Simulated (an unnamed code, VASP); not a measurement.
One calculation of BaO, two programs

The input INCAR:

```
SYSTEM = BaO
ALGO     = Normal         ! electronic algorithm
EDIFF    = 1E-6           ! SCF threshold, eV
ENCUT    = 600            ! plane-wave cutoff, eV
GGA_COMPAT= .FALSE.      
ISIF     = 2              ! what is computed and relaxed
ISMEAR   = -1             ! smearing method
LASPH    = .TRUE.         ! aspherical terms in the spheres
LCHARG   = .TRUE.         ! write CHGCAR
LELF     = .TRUE.         ! ELF
LREAL    = .FALSE.        ! projectors in reciprocal space
LVHAR    = .TRUE.       
LWAVE    = .FALSE.        ! write WAVECAR
NBANDS   = 15             ! bands
NELM     = 120            ! most SCF steps
PREC     = Accurate       ! precision mode
SIGMA    = 0.02           ! smearing width, eV
```

The input KPOINTS:

```
k-points
0
G
  8 8 8
  0 0 0
```

The input POSCAR:

```
BaO
1.0
    0.0000000000      2.7315430680      2.7315430680
    2.7315430680      0.0000000000      2.7315430680
    2.7315430680      2.7315430680      0.0000000000
Ba O
1 1
Direct
    0.0000000000      0.0000000000      0.0000000000
    0.5000000000      0.5000000000      0.5000000000
```

Input for the unnamed code:

```yaml
crystal:
  lattice:
    - [0.0, 2.731543068, 2.731543068]
    - [2.731543068, 0.0, 2.731543068]
    - [2.731543068, 2.731543068, 0.0]
  atoms:
    - { symbol: Ba, position: [0.0, 0.0, 0.0] }
    - { symbol: O, position: [0.5, 0.5, 0.5] }
kpoints:
  mp_grid: { grid: [8, 8, 8] }
  band_path:
    path:
      - [0.0, 0.0, 0.0]
      - [0.5, 0.0, 0.5]
      - [0.625, 0.25, 0.625]
      - [0.375, 0.375, 0.75]
      - [0.0, 0.0, 0.0]
      - [0.5, 0.5, 0.5]
      - [0.5, 0.25, 0.75]
      - [0.5, 0.0, 0.5]
    npoints: 5
scf:
  occupations: { method: fermi_dirac, width: 0.02 }
hamiltonian:
  xc: lda
  pseudopotentials: { kind: all_electron, lapw: { basis_error: 0.0005 } }
output:
  forces: true
  stress: true
  eigenvalues: true
```

Change from the starting cell: volume scaled by 0.98.

Alike in both runs: task single point; functional LDA; k mesh 8 × 8 × 8; occupations fermi-dirac, width 0.02 eV; no spin polarisation.

```csv
,VASP,unnamed code
version,VASP 6.6.1,unnamed code
potentials or method,"VASP PAW LDA potentials, release 64 (Ba_sv, O), cutoff 600 eV","all-electron LAPW, scalar-relativistic"
```

```tsv
	VASP	unnamed code	unnamed code less VASP
gap on the k mesh at the Fermi level (eV)	1.67	1.75	+0.084
pressure (GPa)	0.7	-1.3	-2.04
```

LDA's correlation is that of Perdew and Zunger in VASP and of Perdew and Wang (1992) in the unnamed code. The unnamed code ran all-electron here, and VASP with PAW potentials.

Spin-orbit coupling is off throughout.

How long it took:

|  | unnamed code | VASP |
| --- | --- | --- |
| wall time | 6.6 s | not given |
| run on | 1 thread | 1 core |
| processor | Intel Xeon Platinum 8488C (Sapphire Rapids) | Intel Xeon 8259CL |
| launch command | `dft run input.yaml --threads 1 --pin off --max-ram 3072MiB --backend cpu --events-out ev --progress --plain --runs-dir out` | `mpirun -np 1 vasp_std > vasp.out` |

Each run was timed once on a host shared with other jobs, which can slow it. A time includes anything else that the run computed. The unnamed code was a development build.
